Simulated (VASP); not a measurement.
# Ti (Im-3m) in VASP: a series of runs, part 2 of 2

VASP 6.6.1. Earlier steps stand in the parts before.

### 3 Single point, LDA

This run uses another cell than the first one, of 15.99 Å³/atom.

Input file INCAR:

```
PREC = Accurate
ENCUT = 500
EDIFF = 1E-6
ISMEAR = -1
SIGMA = 0.15
LREAL = False
LASPH = True
NELM = 120
ALGO = Normal
ISIF = 2
LWAVE = False
LCHARG = False
GGA = CA
NBANDS = 12
GGA_COMPAT = False
```

Input file KPOINTS:

```
regular mesh
0
Gamma
  16 16 16
```

Input file POSCAR:

```
Ti
1.0
   -1.5869688319      1.5869688319      1.5869688319
    1.5869688319     -1.5869688319      1.5869688319
    1.5869688319      1.5869688319     -1.5869688319
Ti
1
Direct
    0.0000000000      0.0000000000      0.0000000000
```

Potentials or basis: VASP PAW LDA potentials, release 64 (Ti_sv).

Command:

```sh
cat potpaw_LDA.64/Ti_sv/POTCAR > POTCAR
mpirun -np 1 vasp_std > vasp.out
```

OUTCAR:

```text
PREC = Accurate
   ENCUT = 500
   EDIFF = 1E-6
   ISMEAR = -1
   LREAL = False
   LASPH = True
   NELM = 120
   ISIF = 2
   GGA = CA

 ion  position               nearest neighbor table
   1  0.000  0.000  0.000-

  LATTYP: Found a body centered cubic cell.
 ALAT       =     3.1739376638

  Lattice vectors:

 A1 = (  -1.5869688319,   1.5869688319,   1.5869688319)
 A2 = (   1.5869688319,  -1.5869688319,   1.5869688319)
[... 527 lines left out ...]
      1     -46.7735      2.00000
      2     -23.7615      2.00000
      3     -23.3406      2.00000
      4     -23.1311      2.00000
      5       6.4248      2.00000
      6       8.3023      1.89267
      7       8.7553      0.92528
      8      11.3786      0.00000
      9      12.1636      0.00000
     10      13.4093      0.00000
     11      21.1854      0.00000
     12      22.1904      0.00000

 [... further k-points ...]
[... 5 lines left out ...]
  --------------------------------------------------------------------------------------
  -------------------------------------------------------------------------------------
  Total       -0.0168892     -0.0168892     -0.0168892      0.0000000      0.0000000      0.0000000
  in kB       -1.6925996     -1.6925996     -1.6925996      0.0000000      0.0000000      0.0000000
  external PRESSURE =      -1.6925996 kB  Pullay stress =       0.0000000 kB

 VOLUME and BASIS-vectors are now :
 -----------------------------------------------------------------------------
  energy-cutoff  :      500.00
  volume of cell :       15.99
      direct lattice vectors                 reciprocal lattice vectors
    -1.586968832  1.586968832  1.586968832     0.000000000  0.315066049  0.315066049
     1.586968832 -1.586968832  1.586968832     0.315066049  0.000000000  0.315066049
     1.586968832  1.586968832 -1.586968832     0.315066049  0.315066049  0.000000000

 POSITION                                       TOTAL-FORCE (eV/Angst)
 -----------------------------------------------------------------------------------
      0.00000      0.00000      0.00000         0.000000     -0.000000      0.000000
 -----------------------------------------------------------------------------------
    total drift:                                0.000000     -0.000000      0.000000

  FREE ENERGIE OF THE ION-ELECTRON SYSTEM (eV)
  ---------------------------------------------------
  free  energy   TOTEN  =        -8.5371141101 eV

  energy  without entropy=       -8.3857236188  energy(sigma->0) =       -8.46141886
```

OSZICAR:

```text
N       E                     dE             d eps       ncg     rms          rms(c)
DAV:   1     0.861282046845E+02    0.86128E+02   -0.64401E+03  3488   0.119E+03
DAV:   2    -0.536289513207E+01   -0.91491E+02   -0.88960E+02  3536   0.294E+02
DAV:   3    -0.934047221343E+01   -0.39776E+01   -0.39286E+01  4592   0.641E+01
DAV:   4    -0.943864303130E+01   -0.98171E-01   -0.98064E-01  3956   0.868E+00
DAV:   5    -0.944111700371E+01   -0.24740E-02   -0.24739E-02  3984   0.123E+00    0.872E+00
DAV:   6    -0.853501194969E+01    0.90611E+00   -0.19525E+00  3784   0.203E+01    0.235E+00
DAV:   7    -0.852706801487E+01    0.79439E-02   -0.77055E-02  4136   0.298E+00    0.131E+00
DAV:   8    -0.853672163013E+01   -0.96536E-02   -0.40132E-02  3688   0.243E+00    0.122E-01
DAV:   9    -0.853707912502E+01   -0.35749E-03   -0.26201E-03  4192   0.510E-01    0.796E-02
DAV:  10    -0.853712663757E+01   -0.47513E-04   -0.34739E-04  3768   0.212E-01    0.171E-02
DAV:  11    -0.853711508320E+01    0.11554E-04   -0.34939E-05  3856   0.898E-02    0.102E-02
DAV:  12    -0.853711411013E+01    0.97307E-06   -0.23412E-06  3796   0.157E-02
   1 F= -.85371141E+01 E0= -.84614189E+01  d E =-.151390E+00
```

stdout:

```text
POSCAR found type information on POSCAR Ti
 POSCAR found :  1 types and       1 ions
 scaLAPACK will be used
 LDA part: xc-table for (Slater(with rela. corr.)+CA(PZ))
 , standard interpolation
 POSCAR, INCAR and KPOINTS ok, starting setup
 FFT: planning ... GRIDC
 FFT: planning ... GRID_SOFT
 FFT: planning ... GRID
 WAVECAR not read
 entering main loop
```

Wall time 18 s (1 thread of Intel Xeon (Emerald Rapids), shared host); peak memory 0.14 GiB.

Results:

```yaml
Free_energy: -8.5371 eV
Pressure: -0.2 GPa
Band_gap_on_the_k_mesh: zero (bands 6 and 7 overlap by 1.72 eV)
```

Levels at points of the mesh, in eV from the Fermi level:
```tsv
k point	band 4	band 5	band 6	band 7	band 8	band 9
(0.00, 0.00, 0.00)	-31.79	-6.03	1.02	1.02	1.02	2.99
(0.50, 0.00, 0.00)	-31.80	-2.66	-0.52	1.53	2.99	3.38
(0.50, 0.50, 0.50)	-32.40	-2.40	-2.40	4.33	4.33	4.33
```

### 4 Single point, LDA

This run uses another cell than the first one, of 15.95 Å³/atom.

Input file INCAR:

```
PREC = Accurate
ENCUT = 500
EDIFF = 1E-6
ISMEAR = 0
SIGMA = 0.1
LREAL = False
LASPH = True
NELM = 120
ALGO = Normal
ISIF = 2
LWAVE = False
LCHARG = True
GGA = CA
LELF = True
LVHAR = True
NBANDS = 12
GGA_COMPAT = False
```

Input file KPOINTS:

```
regular mesh
0
Gamma
  8 8 8
```

Input file POSCAR:

```
Ti
1.0
   -1.5857851310      1.5857851310      1.5857851310
    1.5857851310     -1.5857851310      1.5857851310
    1.5857851310      1.5857851310     -1.5857851310
Ti
1
Direct
    0.0000000000      0.0000000000      0.0000000000
```

Command:

```sh
cat potpaw_LDA.64/Ti_sv/POTCAR > POTCAR
mpirun -np 1 vasp_std > vasp.out
```

Wall time 5.4 s (1 thread of Intel Xeon (Emerald Rapids), shared host); peak memory 0.12 GiB.

It converged, with:

```yaml
Free_energy: -8.4675 eV
Pressure: -0.6 GPa
Band_gap_on_the_k_mesh: zero (bands 6 and 7 overlap by 1.64 eV)
```

Levels at points of the mesh, in eV from the Fermi level:
| k point | band 4 | band 5 | band 6 | band 7 | band 8 | band 9 |
| --- | --- | --- | --- | --- | --- | --- |
| (0.00, 0.00, 0.00) | -31.78 | -6.02 | 1.03 | 1.03 | 1.03 | 3.00 |
| (0.50, 0.00, 0.00) | -31.79 | -2.65 | -0.52 | 1.55 | 3.00 | 3.39 |
| (0.50, 0.50, 0.50) | -32.40 | -2.39 | -2.39 | 4.35 | 4.35 | 4.35 |

### 5 Single point, LDA

Input file INCAR:

```
PREC     = Accurate       # precision mode
ENCUT    = 500            # plane-wave cutoff, eV
EDIFF    = 1E-6           # SCF threshold, eV
ISMEAR   = 0              # smearing method
SIGMA    = 0.1            # smearing width, eV
LREAL    = False          # projectors in reciprocal space
LASPH    = True           # aspherical terms in the spheres
NELM     = 120            # most SCF steps
ALGO     = Normal         # electronic algorithm
ISIF     = 2              # what is computed and relaxed
LWAVE    = False          # write WAVECAR
LCHARG   = False          # write CHGCAR
NBANDS   = 12             # bands
GGA_COMPAT= False
```

Input file KPOINTS:

```
Automatic mesh
0
Gamma
  14 14 14
```

Input file POSCAR:

```
Ti
1.0
   -1.5819414170      1.5819414170      1.5819414170
    1.5819414170     -1.5819414170      1.5819414170
    1.5819414170      1.5819414170     -1.5819414170
Ti
1
Direct
    0.0000000000      0.0000000000      0.0000000000
```

Command:

```sh
cat potpaw_LDA.64/Ti_sv/POTCAR > POTCAR
mpirun -np 1 vasp_std > vasp.out
```

Wall time 9.9 s (1 thread of Intel Xeon 8481C, shared host); peak memory 0.13 GiB.

The run converged. Its results:

- Free energy: -8.4658 eV
- Pressure: -0.2 GPa
- Band gap on the k mesh: zero (bands 6 and 7 overlap by 1.74 eV)

Levels at points of the mesh, in eV from the Fermi level:
| k point | band 4 | band 5 | band 6 | band 7 | band 8 | band 9 |
| --- | --- | --- | --- | --- | --- | --- |
| (0.00, 0.00, 0.00) | -31.76 | -6.05 | 1.03 | 1.03 | 1.03 | 3.02 |
| (0.50, 0.00, 0.00) | -31.76 | -2.68 | -0.53 | 1.56 | 3.02 | 3.42 |
| (0.50, 0.50, 0.50) | -32.39 | -2.43 | -2.43 | 4.39 | 4.39 | 4.39 |

### 6 The runs side by side

| task | cell | k mesh | smearing | gap on the mesh (eV) | pressure (GPa) |
| --- | --- | --- | --- | --- | --- |
| relaxation of cell and atoms | relaxed from a = 2.740 Å, angles 109.5°, 1 atom | 16 × 16 × 16 | fermi-dirac 0.15 eV | none | 0.0 |
| single point | a = 2.749 Å, angles 109.5°, 1 atom | 16 × 16 × 16 | fermi-dirac 0.15 eV | none | -0.2 |
| single point | a = 2.747 Å, angles 109.5°, 1 atom | 8 × 8 × 8 | gaussian 0.1 eV | none | -0.6 |
| single point | a = 2.740 Å, angles 109.5°, 1 atom | 14 × 14 × 14 | gaussian 0.1 eV | none | -0.2 |

Alike in all rows: level LDA; potentials or basis VASP PAW LDA potentials, release 64 (Ti_sv); no spin polarisation; cutoff (eV) 500.

Absolute energies hang on the potentials; compare differences alone.
